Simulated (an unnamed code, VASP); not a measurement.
# Al2Ru in VASP and in the unnamed code

```xyz
12
Lattice="-3.1218 0.0000 0.0000 0.0000 -3.1218 0.0000 0.0000 0.0000 19.8900" Properties=species:S:1:pos:R:3 pbc="T T T"
Al    0.0000    0.0000    3.4548
Al   -1.5609   -1.5609   16.1223
Al    0.0000    0.0000   11.8998
Al   -1.5609   -1.5609    7.6773
Al   -1.5609   -1.5609    4.9902
Al   -3.1218   -3.1218    0.7677
Al   -1.5609   -1.5609   13.4352
Al   -3.1218   -3.1218    9.2127
Ru    0.0000    0.0000    6.3337
Ru   -1.5609   -1.5609    2.1112
Ru    0.0000    0.0000   14.7787
Ru   -1.5609   -1.5609   10.5562
```

Alike in both runs: task single point; functional r2SCAN; k mesh 15 × 15 × 3; occupations gaussian, width 0.15 eV; no spin polarisation.

|  | VASP | unnamed code |
| --- | --- | --- |
| version | VASP 6.6.1 | unnamed code |
| potentials or method | VASP PAW PBE potentials, release 64 (Al, Ru_pv) | scalar-relativistic, plane waves, PAW |
| plane-wave cutoff (eV) | 520 | 500 |
| valence electrons in the cell | 80 | 88 |

The unnamed code gave:

* gap on the k mesh at the Fermi level (eV): none
* pressure (GPa): -3.1
* traceless stress, the component that is largest in VASP (GPa): 1.10
* rms of the force components (eV/Å): 0.056

**Question.** What did VASP give for the same quantities?

**Answer.** gap on the k mesh at the Fermi level (eV): none; pressure (GPa): -3.2; traceless stress, the component that is largest in VASP (GPa): 1.03; rms of the force components (eV/Å): 0.051.

VASP's potentials were made for PBE, not for r2SCAN. Atom by atom the forces differ by 0.007 eV/Å (rms over components). A gap of «none» marks a metal or a gap that the smearing closes. The functional is the same, so the differences come from potentials, cutoffs and numerics. VASP's potentials hold 80 valence electrons a cell and the unnamed code's 88, so a difference there can come from the potentials and not from the codes.

How long it took:

- unnamed code: 34 s of wall time on 2 threads of a virtual AMD Turin (Zen 5), started by `dft run input.yaml --threads 2 --pin off --max-ram 5120MiB --backend cpu --events-out ev --progress --plain --runs-dir out`.

Each run was timed once on a shared host, so it is rough. A time includes anything else that the run computed. The unnamed code was a development build.
